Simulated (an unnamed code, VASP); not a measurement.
MnC6 in VASP and in the unnamed code

```xyz
7
Lattice="0.2281 0.4090 3.8123 4.3431 -0.0111 0.2738 -2.1744 3.7595 0.2812" Properties=species:S:1:pos:R:3 pbc="T T T"
Mn   -0.1435   -0.2523   -0.1324
C     1.5838    0.2454    2.0410
C     3.0339    0.2500    2.0559
C     3.7595    1.4882    2.3165
C     3.0407    2.7479    2.3326
C     1.5785    2.7365    2.3167
C     0.8550    1.4858    2.1644
```

Change from the starting cell: cell x1, atoms moved at random (sigma 0.1 Å) and cell strained at random (1.5 %), then relaxed without symmetry.

Alike in both runs: functional PBE; k mesh 6 × 6 × 6; occupations gaussian, width 0.2 eV; collinear spin.

The unnamed code relaxed the structure, and its values are those at the end. VASP's run is a single point on that final structure, the one shown.

```csv
,VASP,unnamed code
version,VASP 6.6.1,unnamed code
potentials or method,"VASP PAW PBE potentials, release 64 (Mn_pv, C)","scalar-relativistic, plane waves, PAW"
plane-wave cutoff (eV),520,420
valence electrons in the cell,37,39
```

```csv
,VASP,unnamed code,unnamed code less VASP
gap on the k mesh at the Fermi level (eV),none,none,-
pressure (GPa),0.6,0.0,-0.51
rms of the force components (eV/Å),0.016,0.006,-0.0098
net moment per atom (μB),0.43,0.43,0.000
size of the moment on the site where the two differ most (μB),3.12,2.81,-0.307
```

Site moments also hang on the region over which each program counts them. A gap of «none» marks a metal or a gap that the smearing closes. The functional is the same, so the differences come from potentials, cutoffs and numerics. VASP's potentials hold 37 valence electrons a cell and the unnamed code's 39, so a difference there can come from the potentials and not from the codes.

Run times:

- unnamed code: 14 min of wall time on 1 thread of an Intel Xeon 6975P-C (Granite Rapids), started by `dft run input.yaml --threads 1 --pin off --max-ram 2560MiB --backend cpu --events-out ev --progress --plain --runs-dir out`.

Each run was timed once on a shared host, so it is rough. The unnamed code's time covers its whole relaxation, of 31 steps. The unnamed code was a development build.
